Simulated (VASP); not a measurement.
# Si (I4_1/amd) in VASP: single point with PBEsol

Aim: the single point of Si with PBEsol.

Everything below comes from runs of VASP 6.6.1. Logs are shortened: lines on timing, memory, paths and dates and some standing lists are left out, and cuts for length are marked.

## 1. The cell of the first run

Symmetry: I4_1/amd, No. 141, tetragonal system. The conventional cell has a = 4.013 Å, b = 4.013 Å, c = 5.218 Å, α = 90.00°, β = 90.00°, γ = 90.00°. Within 3.2 Å of Si (site symmetry -4m2) lie 4 Si at 2.39 Å.

## 2. Single point, PBEsol

Contents of INCAR:

```
  PREC = Accurate
  ENCUT = 400
  EDIFF = 1E-6
  ISMEAR = -1
  SIGMA = 0.05
  LREAL = F
  LASPH = T
  NELM = 120
  ALGO = Normal
  ISIF = 2
  LWAVE = F
  LCHARG = F
  GGA = PS
  NBANDS = 16
  GGA_COMPAT = F
```

Contents of KPOINTS:

```
regular mesh
0
Gamma
  6 6 4
```

Contents of POSCAR:

```
Si
1.0
    2.8377960000      2.8377960000      0.0000000000
   -2.8377960000      2.8377960000      0.0000000000
    0.0000000000      0.0000000000      5.2179560262
Si
4
Direct
    0.0000000000      1.0000000000      0.0000000000
    0.5000000000      0.0000000000      0.2500000000
    0.0000000000      0.5000000000      0.7500000000
    0.5000000000      0.5000000000      0.5000000000
```

Potentials or basis: VASP PAW PBE potentials, release 64 (Si).

Started as:

```console
> cat potpaw_PBE.64/Si/POTCAR > POTCAR
> mpirun -np 1 vasp_std > vasp.out
```

OUTCAR:

```text
PREC = Accurate
   ENCUT = 400
   EDIFF = 1E-6
   ISMEAR = -1
   LREAL = F
   LASPH = T
   NELM = 120
   ISIF = 2
   GGA = PS

 ion  position               nearest neighbor table
   1  0.000  0.000  0.000-   2 2.39   3 2.39   3 2.39   2 2.39
   2  0.500  0.000  0.250-   1 2.39   4 2.39   4 2.39   1 2.39
   3  0.000  0.500  0.750-   1 2.39   4 2.39   1 2.39   4 2.39
   4  0.500  0.500  0.500-   2 2.39   3 2.39   2 2.39   3 2.39

  LATTYP: Found a simple tetragonal cell.
 ALAT       =     4.0132495904
 C/A-ratio  =     1.3001822859

  Lattice vectors:

 A1 = (   2.8377960000,   2.8377960000,   0.0000000000)
 A2 = (  -2.8377960000,   2.8377960000,   0.0000000000)
 A3 = (   0.0000000000,   0.0000000000,   5.2179560262)

Analysis of symmetry for initial positions (statically):
=====================================================================
 Subroutine PRICEL returns following result:

  LATTYP: Found a body centered tetragonal cell.
 ALAT       =     4.0132495904
 C/A-ratio  =     1.3001822859

  Lattice vectors:

 A1 = (   0.0000000000,  -2.8377960000,  -2.6089780131)
 A2 = (   0.0000000000,   2.8377960000,  -2.6089780131)
 A3 = (   2.8377960000,   0.0000000000,   2.6089780131)

   2 primitive cells build up your supercell.

 Routine SETGRP: Setting up the symmetry group for a
 simple tetragonal supercell.

 Subroutine GETGRP returns: Found 16 space group operations
 (whereof  8 operations were pure point group operations)
 out of a pool of 16 trial point group operations.

The static configuration has the point symmetry D_2d.
 The point group associated with its full space group is D_4h.

Analysis of symmetry for dynamics (positions and initial velocities):
=====================================================================
 Subroutine PRICEL returns following result:

  LATTYP: Found a body centered tetragonal cell.
 ALAT       =     4.0132495904
 C/A-ratio  =     1.3001822859

  Lattice vectors:

 A1 = (   0.0000000000,  -2.8377960000,  -2.6089780131)
 A2 = (   0.0000000000,   2.8377960000,  -2.6089780131)
 A3 = (   2.8377960000,   0.0000000000,   2.6089780131)

   2 primitive cells build up your supercell.

 Routine SETGRP: Setting up the symmetry group for a
 simple tetragonal supercell.

 Subroutine GETGRP returns: Found 16 space group operations
 (whereof  8 operations were pure point group operations)
 out of a pool of 16 trial point group operations.

The dynamic configuration has the point symmetry D_2d.
 The point group associated with its full space group is D_4h.

 Subroutine INISYM returns: Found 16 space group operations
 (whereof  8 operations are pure point group operations),
 and found     2 'primitive' translations

----------------------------------------------------------------------------------------

                                     Primitive cell

  volume of cell :      42.0206

  direct lattice vectors                    reciprocal lattice vectors
     0.000000000 -2.837796000 -2.608978013     0.176193074 -0.176193074 -0.191645923
     0.000000000  2.837796000 -2.608978013     0.176193074  0.176193074 -0.191645923
     2.837796000  0.000000000  2.608978013     0.352386148  0.000000000  0.000000000

  length of vectors
     3.854847910  3.854847910  3.854847910     0.314350375  0.314350375  0.352386148

  position of ions in fractional coordinates (direct lattice)
     0.000000000  0.000000000  0.000000000
     0.750000000  0.250000000  0.500000000

  ion indices of the primitive-cell ions
   primitive index   ion index
                 1           1
                 2           2

----------------------------------------------------------------------------------------

 KPOINTS: regular mesh

Automatic generation of k-mesh.
 Grid dimensions read from file:
 generate k-points for:    6    6    4

 Generating k-lattice:

  Cartesian coordinates                     Fractional coordinates (reciprocal lattice)
     0.029365512  0.029365512  0.000000000     0.166666667  0.000000000  0.000000000
    -0.029365512  0.029365512  0.000000000     0.000000000  0.166666667  0.000000000
     0.000000000  0.000000000  0.047911481     0.000000000  0.000000000  0.250000000

  Length of vectors
     0.041529106  0.041529106  0.047911481

  Shift w.r.t. Gamma in fractional coordinates (k-lattice)
     0.000000000  0.000000000  0.000000000

 Subroutine IBZKPT returns following result:
 ===========================================

 Found     30 irreducible k-points:

 Following reciprocal coordinates:
            Coordinates               Weight
  0.000000  0.000000  0.000000      1.000000
  0.166667  0.000000  0.000000      4.000000
  0.333333  0.000000  0.000000      4.000000
  0.500000  0.000000  0.000000      2.000000
  0.166667  0.166667  0.000000      4.000000
  0.333333  0.166667  0.000000      8.000000
[... 16 lines left out ...]
  0.333333  0.000000  0.500000      4.000000
  0.500000  0.000000  0.500000      2.000000
 [... further k-points ...]
   k-points           NKPTS =     30   k-points in BZ     NKDIM =     30   number of bands    NBANDS=     16
   number of dos      NEDOS =    301   number of ions     NIONS =      4
   total plane-waves  NPLWV =  28224
   dimension x,y,z NGX =    28 NGY =   28 NGZ =   36
   dimension x,y,z NGXF=    56 NGYF=   56 NGZF=   72
   ions per type =               4
   NGX,Y,Z   is equivalent  to a cutoff of  11.60, 11.60, 11.47 a.u.
   NGXF,Y,Z  is equivalent  to a cutoff of  23.20, 23.20, 22.94 a.u.
 SYSTEM =  unknown system
   PREC   = accura    normal or accurate (medium, high low for compatibility)
   ISTART =      0    job   : 0-new  1-cont  2-samecut
   ICHARG =      2    charge: 1-file 2-atom 10-const
   ISPIN  =      1    spin polarized calculation?
   LNONCOLLINEAR =      F non collinear calculations
   LSORBIT =      F    spin-orbit coupling
   LASPH  =      T    aspherical Exc in radial PAW
   ENCUT  =  400.0 eV  29.40 Ry    5.42 a.u.   6.54  6.54  8.51*2*pi/ulx,y,z
   NELM   =    120;   NELMIN=  2; NELMDL= -5     # of ELM steps
   EDIFF  = 0.1E-05   stopping-criterion for ELM
   LREAL  =      F    real-space projection
   EDIFFG = 0.1E-04   stopping-criterion for IOM
   NSW    =      0    number of steps for IOM
   IBRION =     -1    ionic relax: 0-MD 1-quasi-New 2-CG
   NFREE  =      0    steps in history (QN), initial steepest desc. (CG)
   ISIF   =      2    stress and relaxation
   ISYM   =      2    0-nonsym 1-usesym 2-fastsym
   POTIM  = 0.5000    time-step for ionic-motion
   TEBEG  =    0.0;   TEEND  =   0.0 temperature during run
   PSTRESS=    0.0 pullay stress
   NELECT =      16.0000    total number of electrons
   NUPDOWN=      -1.0000    fix difference up-down
   EMIN   =  10.00;   EMAX   =-10.00  energy-range for DOS
   EFERMI =   0.00;   METHOD = LEGACY
   ISMEAR =    -1;   SIGMA  =   0.05  broadening in eV -4-tet -1-fermi 0-gaus
   EFERMI_NEDOS =   21; number of points for ismear=-14 and -15
   IALGO  =     38    algorithm
   IMIX   =      4    mixing-type and parameters
     AMIX     =   0.40;   BMIX     =  1.00
     AMIX_MAG =   1.60;   BMIX_MAG =  1.00
  volume/ion in A,a.u.               =      21.01       141.78
  Fermi-wavevector in a.u.,A,eV,Ry     =   0.941782  1.779711 12.067743  0.886954
  Thomas-Fermi vector in A             =   2.069327
   LORBIT       =      0    0 simple, 1 ext, 2 COOP (PROOUT), +10 PAW based schemes
   GGA     = PS    functional components
   LHFCALC =     F    Hartree Fock is set to
   AEXX    =    0.0000 exact exchange contribution
   IVDW    =     0    specifies the selected vdW correction
   LEPSILON=     F    determine dielectric tensor
   LRPA    =     F    only Hartree local field effects (RPA)
 non-spin polarized calculation
  energy-cutoff  :      400.00
  volume of cell :       84.04
 maximum number of plane-waves:      1547
 NGX is ok and might be reduce to    28
   NGX = 13   NGY = 13   NGZ = 17

 number of electron      16.0000004 magnetization

 Free energy of the ion-electron system (eV)
  ---------------------------------------------------
  ext. energy  EPLUGINS =         0.00000000
  ---------------------------------------------------
  free energy    TOTEN  =       -22.82959916 eV

  energy without entropy =      -22.82836698  energy(sigma->0) =      -22.82898307

 E-fermi :   5.4054     XC(G=0):  -9.3781

 val. band max:        5.1497041164   @ k =   0.0000   0.0000   0.0000
 cond. band min:       5.4094370139   @ k =   0.0000   0.0000   0.2500
 fundamental gap:      0.2597328975
 Fermi energy:         5.4053500154

 k-point     1 :       0.0000    0.0000    0.0000
  band No.  band energies     occupation
      1      -6.3436      2.00000
      2      -2.0449      2.00000
      3      -2.0449      2.00000
      4       2.1820      2.00000
      5       2.1820      2.00000
      6       5.1497      1.98804
[... 8 lines left out ...]
     15      12.2679      0.00000
     16      12.8435      0.00000

 k-point     2 :       0.1667    0.0000    0.0000
  band No.  band energies     occupation
      1      -6.1212      2.00000
      2      -2.3081      2.00000
      3      -1.8044      2.00000
      4       1.4958      2.00000
      5       2.3622      2.00000
      6       3.6737      2.00000
[... 8 lines left out ...]
     15      11.5839      0.00000
     16      12.7801      0.00000

 k-point     3 :       0.3333    0.0000    0.0000
  band No.  band energies     occupation
      1      -5.4683      2.00000
      2      -3.2305      2.00000
      3      -1.0864      2.00000
      4       1.2798      2.00000
      5       1.7146      2.00000
      6       2.8779      2.00000
[... 8 lines left out ...]
     15      11.1296      0.00000
     16      11.5601      0.00000
[... 362 lines left out ...]
 k-point    23 :       0.3333    0.0000    0.5000
  band No.  band energies     occupation
      1      -4.4932      2.00000
      2      -4.4932      2.00000
      3      -0.6800      2.00000
      4      -0.6800      2.00000
      5       3.6278      2.00000
      6       3.6278      2.00000
[... 8 lines left out ...]
     15      11.6757      0.00000
     16      11.6757      0.00000

 k-point    24 :       0.5000    0.0000    0.5000
  band No.  band energies     occupation
      1      -4.1037      2.00000
      2      -4.1037      2.00000
      3      -1.4710      2.00000
      4      -1.4710      2.00000
      5       3.8051      2.00000
      6       3.8051      2.00000
[... 8 lines left out ...]
     15      12.8506      0.00000
     16      12.8506      0.00000

 [... further k-points ...]

------------------------ aborting loop because EDIFF is reached ----------------------------------------

  FORCE on cell =-STRESS in cart. coord.  units (eV):
  Direction    XX          YY          ZZ          XY          YZ          ZX
  --------------------------------------------------------------------------------------
  -------------------------------------------------------------------------------------
  Total       -3.2276682     -3.2276682      0.0174111      0.0000000      0.0000000      0.0000000
  in kB      -61.5328040    -61.5328040      0.3319275      0.0000000      0.0000000      0.0000000
  external PRESSURE =     -40.9112269 kB  Pullay stress =       0.0000000 kB

 VOLUME and BASIS-vectors are now :
 -----------------------------------------------------------------------------
  energy-cutoff  :      400.00
  volume of cell :       84.04
      direct lattice vectors                 reciprocal lattice vectors
     2.837796000  2.837796000  0.000000000     0.176193074  0.176193074  0.000000000
    -2.837796000  2.837796000  0.000000000    -0.176193074  0.176193074  0.000000000
     0.000000000  0.000000000  5.217956026     0.000000000  0.000000000  0.191645923

 POSITION                                       TOTAL-FORCE (eV/Angst)
 -----------------------------------------------------------------------------------
      0.00000      0.00000      0.00000         0.000000     -0.000000      0.000000
      1.41890      1.41890      1.30449        -0.000000     -0.000000     -0.000000
     -1.41890      1.41890      3.91347        -0.000000      0.000000     -0.000000
      0.00000      2.83780      2.60898         0.000000      0.000000     -0.000000
 -----------------------------------------------------------------------------------
    total drift:                               -0.000000      0.000000      0.000000

  FREE ENERGIE OF THE ION-ELECTRON SYSTEM (eV)
  ---------------------------------------------------
  free  energy   TOTEN  =       -22.8295991568 eV

  energy  without entropy=      -22.8283669813  energy(sigma->0) =      -22.82898307
```

Run time: 16 s. Hardware: 1 thread of Intel Xeon (Emerald Rapids), shared host; peak memory 0.17 GiB.

What came out:

```
Free energy            : -22.8296 eV
Pressure               : -4.1 GPa
Band gap on the k mesh : zero (bands 8 and 9 overlap by 0.18 eV)
```

Stress tensor (GPa, compression positive):
```
-6.15  0.00  0.00
 0.00 -6.15  0.00
 0.00  0.00  0.03
```

Caveat: the stress differs along the axes, from -6 to 0 GPa; semilocal functionals underestimate gaps, and a narrow one can read as zero; the PAW data sets were made with another functional, which shifts forces and pressure a little.

The gap in the log of VASP goes by the Fermi energy; the results here count the filled bands.